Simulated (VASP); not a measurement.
Here is a VASP 6.6.1 calculation.

Contents of INCAR:

```
SYSTEM = BaS
PREC = Accurate ; ENCUT = 520
EDIFF = 1E-8 ; ISMEAR = 0
SIGMA = 0.01 ; LREAL = .False.
LASPH = .True. ; NELM = 80
ALGO = Normal ; ISIF = 2
LWAVE = .False. ; LCHARG = .False.
GGA = PS ; IBRION = 8
NSW = 1 ; LEPSILON = .True.
```

File KPOINTS:

```
Automatic mesh
0
Gamma
  6 6 4
  0 0 0
```

POSCAR

```
BaS
1.0
    5.3100744338      0.0000000000      0.0000000000
   -2.6550372169      4.5986593557      0.0000000000
    0.0000000000      0.0000000000      6.2903005204
Ba S
2 2
Direct
    0.3333333333      0.6666666667      0.2500000000
    0.6666666667      0.3333333333      0.7500000000
    0.6666666667      0.3333333333      0.2500000000
    0.3333333333      0.6666666667      0.7500000000
```

Potentials or basis: VASP PAW PBE potentials, release 64 (Ba_sv, S).

Launch:

```console
$ cat potpaw_PBE.64/Ba_sv/POTCAR potpaw_PBE.64/S/POTCAR > POTCAR
$ mpirun -np 1 vasp_std > vasp.out
```

Problem. Predict the electronic dielectric tensor (diagonal).

Solution. 3.84, 3.84, 4.45.

Problem. What does it give for the Born charges (mean of the diagonal)?

Solution. Ba +2.31; S -2.31 e.

Problem. What does it give for the highest phonon frequency at Γ, LO-TO splitting left out?

Solution. 191 cm⁻¹.

Electronic dielectric tensor:
```
3.84 0.00 0.00
0.00 3.84 0.00
0.00 0.00 4.45
```

Timing: the PBEsol phonon run behind this needed 16 min of wall time on one MPI rank of AMD EPYC 9R45 (Zen 5). The host was shared with other jobs.
